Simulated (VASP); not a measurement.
Tl, 2 atoms in the cell. It takes space group P6_3/mmc (No. 194, hexagonal). Conventional cell: a = 3.424 Å, b = 3.424 Å, c = 5.650 Å, α = 90.00°, β = 90.00°, γ = 120.00°. Within 4.5 Å of Tl (site symmetry -6m2) lie 12 Tl at 3.42 to 3.45 Å. 

| Item | Value |
| --- | --- |
| Program | VASP 6.6.1 |
| Task | single point |
| Functional | PBEsol |
| Potentials or basis | VASP PAW PBE potentials, release 64 (Tl_d) |
| Cutoff | 500 eV |
| k mesh | 8 × 8 × 5 |
| Occupations | fermi-dirac, width 0.05 eV |
| Spin | no spin polarisation |
| Dipole correction | no |
| Further INCAR settings | ALGO = Normal; EDIFF = 1e-06; NBANDS = 20 |

Potentials or basis: VASP PAW PBE potentials, release 64 (Tl_d).

The run is started by

```bash
$ cat potpaw_PBE.64/Tl_d/POTCAR > POTCAR
$ mpirun -np 1 vasp_std > vasp.out
```

Hardware: 1 thread of AMD EPYC 7R43 64-Core Processor (Zen 3), on a shared host.

Problem. How long does it take, and how much memory?

Solution. Run time: 21 s on 1 thread of AMD EPYC 7R43 64-Core Processor (Zen 3) (shared host), peak memory 0.15 GiB. Counts: scf iterations 11, k points 30.
